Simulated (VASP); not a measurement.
Write the native input for VASP 6.6.1 that does the following.

- Task: single point
- Functional: PBEsol
- Potentials or basis: VASP PAW PBE potentials, release 64 (Zr_sv, Si, Te, H)
- Cutoff: 400 eV
- k mesh: 2 × 2 × 1
- Occupations: fermi-dirac, width 0.15 eV
- Spin: no spin polarisation
- Dipole correction: no
- Further INCAR settings: ALGO = Normal; EDIFF = 1e-06; NBANDS = 106; NELMDL = -8

The structure of Zr8Si8Te8H lies in POSCAR:

```
Zr8Si8Te8H
1.0
    7.3800000000      0.0000000000      0.0000000000
    0.0000000000      7.3800000000      0.0000000000
    0.0000000000      0.0000000000     19.3612000000
Zr Si Te H
8 8 8 1
Direct
    0.0301289973      0.2641712737      0.1612672768
    0.0564590786      0.0750524390      0.3450887858
    0.0278875339      0.7631523035      0.1617967378
    0.0558315718      0.5811392954      0.3428653183
    0.5261863144      0.2618608401      0.1608294940
    0.5718401084      0.0714315718      0.3497098837
    0.5250768293      0.7611638211      0.1600772163
    0.5578195122      0.5905807588      0.3453325207
    0.0000000000      0.0000000000      0.0516496911
    0.2500000000      0.2500000000      0.0516496911
    0.0000000000      0.5000000000      0.0516496911
    0.2500000000      0.7500000000      0.0516496911
    0.5000000000      0.0000000000      0.0516496911
    0.7500000000      0.2500000000      0.0516496911
    0.5000000000      0.5000000000      0.0516496911
    0.7500000000      0.7500000000      0.0516496911
   -0.1868197832      0.3370170732      0.4112763155
    0.2874196477      0.0169525745      0.2296277607
   -0.1740925474      0.8311800813      0.4220391298
    0.2901239837      0.5197430894      0.2298686032
    0.3113189702      0.3293349593      0.4098650910
    0.7909341463      0.0205390244      0.2286738425
    0.3093382114      0.8311867209      0.4193586141
    0.7889143631      0.5192252033      0.2305747061
    0.6370185637      0.8371948509      0.3204592174
```

The input as run:

INCAR

```
PREC     = Accurate       # precision mode
ENCUT    = 400            # plane-wave cutoff, eV
EDIFF    = 1E-6           # SCF threshold, eV
ISMEAR   = -1             # smearing method
SIGMA    = 0.15           # smearing width, eV
LREAL    = False          # projectors in reciprocal space
LASPH    = True           # aspherical terms in the spheres
NELM     = 120            # most SCF steps
ALGO     = Normal         # electronic algorithm
ISIF     = 2              # what is computed and relaxed
LWAVE    = False          # write WAVECAR
LCHARG   = False          # write CHGCAR
GGA      = PS             # functional
NBANDS   = 106            # bands
GGA_COMPAT= False        
NELMDL   = -8
```

KPOINTS

```
Automatic mesh
0
Gamma
  2 2 1
```

Potentials or basis: VASP PAW PBE potentials, release 64 (Zr_sv, Si, Te, H).

Launch:

```console
$ cat potpaw_PBE.64/Zr_sv/POTCAR potpaw_PBE.64/Si/POTCAR potpaw_PBE.64/Te/POTCAR potpaw_PBE.64/H/POTCAR > POTCAR
$ mpirun -np 1 vasp_std > vasp.out
```

Results of the run:

| Quantity | Value |
| --- | --- |
| Largest force | 0.994 eV/Å |
| Band gap on the k mesh | zero (an odd number of electrons rules out a gap without spin polarisation) |

Caveat: the k points lie up to 0.43 Å⁻¹ apart, too coarse for converged energies and pressures of a metal; there is no dipole correction, which matters where the two faces differ; the PAW data sets were made with another functional, which shifts forces and pressure a little; spin-orbit coupling is left out, which moves the levels of the heavy elements; an odd number of electrons without spin polarisation forces a metal; a magnetic or distorted state may lie lower.

Run time: 30 min on 1 thread of Intel Xeon 8259CL, with other jobs on the host, peak memory 0.78 GiB.
